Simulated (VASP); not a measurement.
# Li3ZrN (P6/mmm) in VASP: notebook

Runs on Li3ZrN. Level: PBE. Tasks: single point, relaxation of cell and atoms.

Everything below comes from runs of VASP 6.6.1. Logs are shortened: lines on timing, memory, paths and dates and some standing lists are left out, and cuts for length are marked.

## 1. The cell of the first run

Symmetry: P6/mmm, No. 191, hexagonal system. Conventional cell: a = 4.439 Å, b = 4.439 Å, c = 4.245 Å, α = 90.00°, β = 90.00°, γ = 120.00°. Li (site symmetry mmm) has 4 Li at 2.22 Å and 2 N at 2.22 Å within 2.9 Å. Zr (site symmetry 6/mmm) has 2 N at 2.12 Å within 2.8 Å. N (site symmetry 6/mmm) has 2 Zr at 2.12 Å and 6 Li at 2.22 Å within 2.8 Å.

The cell was generated, and may not be a known phase.

## 2. Single point, PBE

File INCAR:

```
ALGO     = Normal         # electronic algorithm
EDIFF    = 1E-7           # SCF threshold, eV
ENCUT    = 520            # plane-wave cutoff, eV
GGA      = PE             # functional
ISIF     = 2              # what is computed and relaxed
ISMEAR   = 0              # smearing method
LASPH    = T              # aspherical terms in the spheres
LCHARG   = F              # write CHGCAR
LREAL    = F              # projectors in reciprocal space
LWAVE    = F              # write WAVECAR
NBANDS   = 21             # bands
NELM     = 60             # most SCF steps
PREC     = Accurate       # precision mode
SIGMA    = 0.1            # smearing width, eV
```

File KPOINTS:

```
k-points
0
Gamma
  12 12 10
```

File POSCAR:

```
Li3ZrN
1.0
    4.4387434470      0.0000000000      0.0000000000
   -2.2193717235      3.8440645859      0.0000000000
    0.0000000000      0.0000000000      4.2452838649
Li Zr N
3 1 1
Direct
    0.5000000000      0.0000000000      0.5000000000
    0.0000000000      0.5000000000      0.5000000000
    0.5000000000      0.5000000000      0.5000000000
    0.0000000000      0.0000000000      0.0000000000
    0.0000000000      0.0000000000      0.5000000000
```

Potentials or basis: VASP PAW PBE potentials, release 64 (Li_sv, Zr_sv, N).

On the command line:

```bash
$ cat potpaw_PBE.64/Li_sv/POTCAR potpaw_PBE.64/Zr_sv/POTCAR potpaw_PBE.64/N/POTCAR > POTCAR
$ mpirun -np 1 vasp_std > vasp.out
```

OUTCAR:

```text
EDIFF = 1E-7
   ENCUT = 520
   GGA = PE
   ISIF = 2
   ISMEAR = 0
   LASPH = T
   LREAL = F
   NELM = 60
   PREC = Accurate

 ion  position               nearest neighbor table
   1  0.500  0.000  0.500-   2 2.22   3 2.22   3 2.22   2 2.22   4 3.07   4 3.07   4 3.07   4 3.07

   2  0.000  0.500  0.500-   1 2.22   1 2.22   3 2.22   3 2.22   4 3.07   4 3.07   4 3.07   4 3.07

   3  0.500  0.500  0.500-   1 2.22   1 2.22   2 2.22   2 2.22   4 3.07   4 3.07   4 3.07   4 3.07

   4  0.000  0.000  0.000-   5 2.12   5 2.12   2 3.07   2 3.07   3 3.07   3 3.07   2 3.07   2 3.07
                             3 3.07   3 3.07   1 3.07   1 3.07   1 3.07   1 3.07
   5  0.000  0.000  0.500-   4 2.12   4 2.12

  LATTYP: Found a hexagonal cell.
 ALAT       =     4.4387434470
 C/A-ratio  =     0.9564156874

  Lattice vectors:

 A1 = (   4.4387434470,   0.0000000000,   0.0000000000)
 A2 = (  -2.2193717235,   3.8440645859,   0.0000000000)
 A3 = (   0.0000000000,   0.0000000000,   4.2452838649)

Analysis of symmetry for initial positions (statically):
=====================================================================
 Subroutine PRICEL returns:
 Original cell was already a primitive cell.

 Routine SETGRP: Setting up the symmetry group for a
 hexagonal supercell.

 Subroutine GETGRP returns: Found 24 space group operations
 (whereof 24 operations were pure point group operations)
 out of a pool of 24 trial point group operations.

The static configuration has the point symmetry D_6h.

Analysis of symmetry for dynamics (positions and initial velocities):
=====================================================================
 Subroutine PRICEL returns:
 Original cell was already a primitive cell.

 Routine SETGRP: Setting up the symmetry group for a
 hexagonal supercell.

 Subroutine GETGRP returns: Found 24 space group operations
 (whereof 24 operations were pure point group operations)
 out of a pool of 24 trial point group operations.

The dynamic configuration has the point symmetry D_6h.

 Subroutine INISYM returns: Found 24 space group operations
 (whereof 24 operations are pure point group operations),
 and found     1 'primitive' translations

----------------------------------------------------------------------------------------

                                     Primitive cell

  volume of cell :      72.4365

  direct lattice vectors                    reciprocal lattice vectors
     4.438743447  0.000000000  0.000000000     0.225288984  0.130070655  0.000000000
    -2.219371724  3.844064586  0.000000000     0.000000000  0.260141311  0.000000000
     0.000000000  0.000000000  4.245283865     0.000000000  0.000000000  0.235555509

  length of vectors
     4.438743447  4.438743447  4.245283865     0.260141311  0.260141311  0.235555509

  position of ions in fractional coordinates (direct lattice)
     0.500000000  0.000000000  0.500000000
     0.000000000  0.500000000  0.500000000
     0.500000000  0.500000000  0.500000000
     0.000000000  0.000000000  0.000000000
     0.000000000  0.000000000  0.500000000

  ion indices of the primitive-cell ions
   primitive index   ion index
                 1           1
                 2           2
                 3           3
                 4           4
                 5           5

----------------------------------------------------------------------------------------

 KPOINTS: k-points

Automatic generation of k-mesh.
 Grid dimensions read from file:
 generate k-points for:   12   12   10

 Generating k-lattice:

  Cartesian coordinates                     Fractional coordinates (reciprocal lattice)
     0.018774082  0.010839221  0.000000000     0.083333333  0.000000000  0.000000000
     0.000000000  0.021678443  0.000000000     0.000000000  0.083333333  0.000000000
     0.000000000  0.000000000  0.023555551     0.000000000  0.000000000  0.100000000

  Length of vectors
     0.021678443  0.021678443  0.023555551

  Shift w.r.t. Gamma in fractional coordinates (k-lattice)
     0.000000000  0.000000000  0.000000000

 Subroutine IBZKPT returns following result:
 ===========================================

 Found    114 irreducible k-points:

 Following reciprocal coordinates:
            Coordinates               Weight
  0.000000  0.000000  0.000000      1.000000
  0.083333  0.000000  0.000000      6.000000
  0.166667  0.000000  0.000000      6.000000
  0.250000  0.000000  0.000000      6.000000
  0.333333 -0.000000  0.000000      6.000000
  0.416667 -0.000000  0.000000      6.000000
[... 16 lines left out ...]
  0.250000  0.000000  0.100000     12.000000
  0.333333 -0.000000  0.100000     12.000000
 [... further k-points ...]
   k-points           NKPTS =    114   k-points in BZ     NKDIM =    114   number of bands    NBANDS=     21
   number of dos      NEDOS =    301   number of ions     NIONS =      5
   total plane-waves  NPLWV =  41472
   dimension x,y,z NGX =    36 NGY =   36 NGZ =   32
   dimension x,y,z NGXF=    72 NGYF=   72 NGZF=   64
   ions per type =               3   1   1
   NGX,Y,Z   is equivalent  to a cutoff of  13.48, 13.48, 12.53 a.u.
   NGXF,Y,Z  is equivalent  to a cutoff of  26.97, 26.97, 25.06 a.u.
 SYSTEM =  unknown system
   PREC   = accura    normal or accurate (medium, high low for compatibility)
   ISTART =      0    job   : 0-new  1-cont  2-samecut
   ICHARG =      2    charge: 1-file 2-atom 10-const
   ISPIN  =      1    spin polarized calculation?
   LNONCOLLINEAR =      F non collinear calculations
   LSORBIT =      F    spin-orbit coupling
   LASPH  =      T    aspherical Exc in radial PAW
   ENCUT  =  520.0 eV  38.22 Ry    6.18 a.u.   8.25  8.25  7.89*2*pi/ulx,y,z
   NELM   =     60;   NELMIN=  2; NELMDL= -5     # of ELM steps
   EDIFF  = 0.1E-06   stopping-criterion for ELM
   LREAL  =      F    real-space projection
   EDIFFG = 0.1E-05   stopping-criterion for IOM
   NSW    =      0    number of steps for IOM
   IBRION =     -1    ionic relax: 0-MD 1-quasi-New 2-CG
   NFREE  =      0    steps in history (QN), initial steepest desc. (CG)
   ISIF   =      2    stress and relaxation
   ISYM   =      2    0-nonsym 1-usesym 2-fastsym
   POTIM  = 0.5000    time-step for ionic-motion
   TEBEG  =    0.0;   TEEND  =   0.0 temperature during run
   PSTRESS=    0.0 pullay stress
   NELECT =      26.0000    total number of electrons
   NUPDOWN=      -1.0000    fix difference up-down
   EMIN   =  10.00;   EMAX   =-10.00  energy-range for DOS
   EFERMI =   0.00;   METHOD = LEGACY
   ISMEAR =     0;   SIGMA  =   0.10  broadening in eV -4-tet -1-fermi 0-gaus
   EFERMI_NEDOS =   21; number of points for ismear=-14 and -15
   IALGO  =     38    algorithm
   IMIX   =      4    mixing-type and parameters
     AMIX     =   0.40;   BMIX     =  1.00
     AMIX_MAG =   1.60;   BMIX_MAG =  1.00
  volume/ion in A,a.u.               =      14.49        97.77
  Fermi-wavevector in a.u.,A,eV,Ry     =   1.163448  2.198597 18.416984  1.353610
  Thomas-Fermi vector in A             =   2.299997
   LORBIT       =      0    0 simple, 1 ext, 2 COOP (PROOUT), +10 PAW based schemes
   GGA     = PE    functional components
   LHFCALC =     F    Hartree Fock is set to
   AEXX    =    0.0000 exact exchange contribution
   IVDW    =     0    specifies the selected vdW correction
   LEPSILON=     F    determine dielectric tensor
   LRPA    =     F    only Hartree local field effects (RPA)
 non-spin polarized calculation
 Gauss-broadening in eV      SIGMA  =   0.10
  energy-cutoff  :      520.00
  volume of cell :       72.44
 maximum number of plane-waves:      1968
 NGX is ok and might be reduce to    36

 number of electron      26.0000005 magnetization

 Free energy of the ion-electron system (eV)
  ---------------------------------------------------
  ext. energy  EPLUGINS =         0.00000000
  ---------------------------------------------------
  free energy    TOTEN  =       -23.17458961 eV

  energy without entropy =      -23.16984762  energy(sigma->0) =      -23.17221862

 E-fermi :   4.8382     XC(G=0):  -9.3361

 val. band max:        4.8281584576   @ k =   0.1667   0.1667   0.0000
 cond. band min:       4.8461316587   @ k =   0.1667   0.0000   0.4000
 fundamental gap:      0.0179732010
 Fermi energy:         4.8381810534

 k-point     1 :       0.0000    0.0000    0.0000
  band No.  band energies     occupation
      1     -44.6718      2.00000
      2     -42.3622      2.00000
      3     -42.1447      2.00000
      4     -42.1447      2.00000
      5     -22.7641      2.00000
      6     -22.7010      2.00000
[... 13 lines left out ...]
     20      12.1268      0.00000
     21      12.9641      0.00000

 k-point     2 :       0.0833    0.0000    0.0000
  band No.  band energies     occupation
      1     -44.6717      2.00000
      2     -42.3590      2.00000
      3     -42.1480      2.00000
      4     -42.1447      2.00000
      5     -22.7639      2.00000
      6     -22.7024      2.00000
[... 13 lines left out ...]
     20      12.0882      0.00000
     21      12.6144      0.00000

 k-point     3 :       0.1667    0.0000    0.0000
  band No.  band energies     occupation
      1     -44.6714      2.00000
      2     -42.3496      2.00000
      3     -42.1577      2.00000
      4     -42.1448      2.00000
      5     -22.7634      2.00000
      6     -22.7062      2.00000
[... 13 lines left out ...]
     20      11.6936      0.00000
     21      12.1967      0.00000
[... 457 lines left out ...]
 k-point    23 :       0.2500    0.0000    0.1000
  band No.  band energies     occupation
      1     -44.6709      2.00000
      2     -42.3349      2.00000
      3     -42.1727      2.00000
      4     -42.1449      2.00000
      5     -22.7745      2.00000
      6     -22.7108      2.00000
[... 13 lines left out ...]
     20      11.2830      0.00000
     21      11.7288      0.00000

 k-point    24 :       0.3333   -0.0000    0.1000
  band No.  band energies     occupation
      1     -44.6706      2.00000
      2     -42.3167      2.00000
      3     -42.1911      2.00000
      4     -42.1450      2.00000
      5     -22.7738      2.00000
      6     -22.7159      2.00000
[... 13 lines left out ...]
     20      11.1007      0.00000
     21      11.1190      0.00000

 [... further k-points ...]

------------------------ aborting loop because EDIFF is reached ----------------------------------------

  FORCE on cell =-STRESS in cart. coord.  units (eV):
  Direction    XX          YY          ZZ          XY          YZ          ZX
  --------------------------------------------------------------------------------------
  -------------------------------------------------------------------------------------
  Total       -0.0501991     -0.0501991      0.0455551     -0.0000000      0.0000000     -0.0000000
  in kB       -1.1103218     -1.1103218      1.0076038     -0.0000000      0.0000000     -0.0000000
  external PRESSURE =      -0.4043466 kB  Pullay stress =       0.0000000 kB

 VOLUME and BASIS-vectors are now :
 -----------------------------------------------------------------------------
  energy-cutoff  :      520.00
  volume of cell :       72.44
      direct lattice vectors                 reciprocal lattice vectors
     4.438743447  0.000000000  0.000000000     0.225288984  0.130070655  0.000000000
    -2.219371724  3.844064586  0.000000000     0.000000000  0.260141311  0.000000000
     0.000000000  0.000000000  4.245283865     0.000000000  0.000000000  0.235555509

 POSITION                                       TOTAL-FORCE (eV/Angst)
 -----------------------------------------------------------------------------------
      2.21937      0.00000      2.12264        -0.000000      0.000000      0.000000
     -1.10969      1.92203      2.12264        -0.000000      0.000000      0.000000
      1.10969      1.92203      2.12264        -0.000000      0.000000      0.000000
      0.00000      0.00000      0.00000         0.000000      0.000000      0.000000
      0.00000      0.00000      2.12264        -0.000000      0.000000      0.000000
 -----------------------------------------------------------------------------------
    total drift:                                0.000000      0.000000      0.000000

  FREE ENERGIE OF THE ION-ELECTRON SYSTEM (eV)
  ---------------------------------------------------
  free  energy   TOTEN  =       -23.1745896145 eV

  energy  without entropy=      -23.1698476232  energy(sigma->0) =      -23.17221862
```

Wall time 71 s (1 thread of Intel Xeon 6975P-C (Granite Rapids), shared host); peak memory 0.3 GiB.

What came out:

```yaml
Free_energy: -23.1746 eV
Band_gap_on_the_k_mesh: zero (bands 13 and 14 overlap by 0.73 eV)
```

Levels at points of the mesh, in eV from the Fermi level:
| k point | band 11 | band 12 | band 13 | band 14 | band 15 | band 16 |
| --- | --- | --- | --- | --- | --- | --- |
| (0.00, 0.00, 0.00) | -3.39 | -2.39 | 0.36 | 0.36 | 0.79 | 1.01 |
| (0.50, 0.00, 0.00) | -2.04 | -1.95 | -0.54 | 0.55 | 0.70 | 1.43 |
| (0.00, 0.00, 0.50) | -4.82 | -3.03 | 0.36 | 0.36 | 0.60 | 1.30 |
| (0.50, 0.00, 0.50) | -4.69 | -1.32 | -0.81 | 0.87 | 1.73 | 2.09 |

Caveat: the cutoff is under 1.25 times the usual one of these potentials, so pressure, stress and relaxed cells hold a basis-set (Pulay) error.

## 3. Relaxation of cell and atoms, PBE

This run uses another cell than the first one, of 14.35 Å³/atom.

File INCAR:

```
SYSTEM = Li3ZrN
ALGO = Normal ; EDIFF = 1E-6
EDIFFG = -0.01 ; ENCUT = 600
GGA = PE ; IBRION = 2
ISIF = 3 ; ISMEAR = 0
LASPH = .TRUE. ; LCHARG = .FALSE.
LREAL = .FALSE. ; LWAVE = .FALSE.
NELM = 60 ; NSW = 100
PREC = Accurate ; SIGMA = 0.1
```

File KPOINTS:

```
k-points
0
G
  12 12 10
  0 0 0
```

Changes to POSCAR since step 2:

```diff
@@ -2,5 +2,5 @@
 1.0
-    4.4387434470      0.0000000000      0.0000000000
-   -2.2193717235      3.8440645859      0.0000000000
-    0.0000000000      0.0000000000      4.2452838649
+    4.4124065416      0.0000000000      0.0000000000
+   -2.2062032708      3.8212561569      0.0000000000
+    0.0000000000      0.0000000000      4.2542741183
 Li Zr N
```

Potentials or basis: VASP PAW PBE potentials, release 64 (Li_sv, Zr_sv, N).

On the command line:

```bash
$ cat potpaw_PBE.64/Li_sv/POTCAR potpaw_PBE.64/Zr_sv/POTCAR potpaw_PBE.64/N/POTCAR > POTCAR
$ mpirun -np 1 vasp_std > vasp.out
```

Run time: 3.8 min. Hardware: 1 thread of Intel Xeon 6975P-C (Granite Rapids), shared host; peak memory 0.34 GiB.

It converged, with:

| Property | Result |
| --- | --- |
| Free energy | -23.1756 eV |
| Relaxed volume | 14.41 Å³/atom |
| Relaxed cell | a = 4.425 Å, b = 4.425 Å, c = 4.248 Å, α = 90.00°, β = 90.00°, γ = 120.00° |
| Space group after relaxing (to 0.1 Å) | P6/mmm (No. 191) |
| Energy gained by relaxing | 0.1 meV/atom |
| Ionic steps | 8 |
| Pressure after relaxing | 0.0 GPa |
| Band gap on the k mesh | zero (bands 13 and 14 overlap by 0.75 eV) |

The path:
```tsv
step	energy change (eV)	largest force (eV/Å)	pressure (GPa)	volume (Å³)
1	0.0000	0.0000	0.03	71.73
2	-0.0001	0.0000	0.10	71.76
3	-0.0001	0.0000	0.13	71.77
4	-0.0001	0.0000	0.21	71.80
5	-0.0001	0.0000	0.16	71.78
6	-0.0002	0.0000	0.10	71.89
7	-0.0002	0.0000	0.09	71.94
8	-0.0003	0.0000	0.01	72.05
```

Final structure:
```
CELL_PARAMETERS angstrom
4.42530 0.00000 0.00000
-2.21265 3.83242 0.00000
0.00000 0.00000 4.24822
ATOMIC_POSITIONS crystal
Li 0.50000 0.00000 0.50000
Li 0.00000 0.50000 0.50000
Li 0.50000 0.50000 0.50000
Zr 0.00000 0.00000 0.00000
N 0.00000 0.00000 0.50000
```

Levels at points of the mesh, in eV from the Fermi level:
```csv
k point,band 10,band 11,band 12,band 13,band 14,band 15,band 16,band 17
"(0.00, 0.00, 0.00)",-4.00,-3.39,-2.41,0.37,0.37,0.80,1.01,1.01
"(0.50, 0.00, 0.00)",-3.85,-2.05,-1.95,-0.55,0.56,0.70,1.47,1.53
"(0.00, 0.00, 0.50)",-4.83,-4.83,-3.03,0.37,0.37,0.61,1.30,3.74
"(0.50, 0.00, 0.50)",-4.98,-4.70,-1.32,-0.81,0.87,1.75,2.13,2.64
```

Caveat: the cutoff is under 1.25 times the usual one of these potentials, so pressure, stress and relaxed cells hold a basis-set (Pulay) error.

(Continued in part 2 of 2.)

The gap in the log of VASP goes by the Fermi energy; the results here count the filled bands.